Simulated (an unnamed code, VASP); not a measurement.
**Two plane-wave programs on CaLu2Pd3C3**

```
Ca Lu Pd C
1.0
     6.02958    0.00000    0.00000
    -3.01479    5.22177    0.00000
     0.00000    0.00000    5.65596
Ca Lu Pd C
1 2 3 3
Direct
  0.00000 0.00000 0.00000
  0.66667 0.33333 0.00000
  0.33333 0.66667 0.50000
  0.81589 0.18411 0.50000
  0.81589 0.63179 0.50000
  0.36821 0.18411 0.50000
  0.00000 0.00000 0.50000
  0.33333 0.66667 0.11034
  0.33333 0.66667 0.88966
```

Alike in both runs: task single point; functional PBE; k mesh 3 × 3 × 4; occupations gaussian, width 0.1 eV; collinear spin.

|  | VASP | unnamed code |
| --- | --- | --- |
| version | VASP 6.6.1 | unnamed code |
| potentials or method | VASP PAW PBE potentials, release 64 (Ca_sv, Lu, Pd, C) | scalar-relativistic, plane waves, PAW |
| plane-wave cutoff (eV) | 520 | 420 |
| valence electrons in the cell | 102 | 126 |

|  | VASP | unnamed code | unnamed code less VASP |
| --- | --- | --- | --- |
| gap on the k mesh at the Fermi level (eV) | none | none | - |
| pressure (GPa) | 0.4 | 0.2 | -0.15 |
| traceless stress, the component that is largest in VASP (GPa) | -0.59 | -0.79 | -0.200 |
| rms of the force components (eV/Å) | 0.022 | 0.021 | -0.0002 |
| net moment per atom (μB) | 0.00 | 0.00 | 0.000 |

Atom by atom the forces differ by 0.022 eV/Å (rms over components). A gap of «none» marks a metal or a gap that the smearing closes. VASP's potentials hold 102 valence electrons a cell and the unnamed code's 126, so a difference there can come from the potentials and not from the codes. The unnamed code's warnings: seeded moment not kept.

The k mesh is coarse, so the values compare programs but aren't converged. Spin-orbit coupling is off throughout.

Cost of the runs:

- unnamed code: 125 s of wall time on 1 thread of an Intel Xeon at 2.5 GHz (Skylake/Cascade Lake), started by `dft run input.yaml --threads 1 --pin off --max-ram 2560MiB --backend cpu --events-out ev --progress --plain --runs-dir out`.

Each time is that of a single run on a host shared with other jobs, which can slow it. A run may also have computed things that aren't shown. The unnamed code was a development build. These times show the scale of the cost.
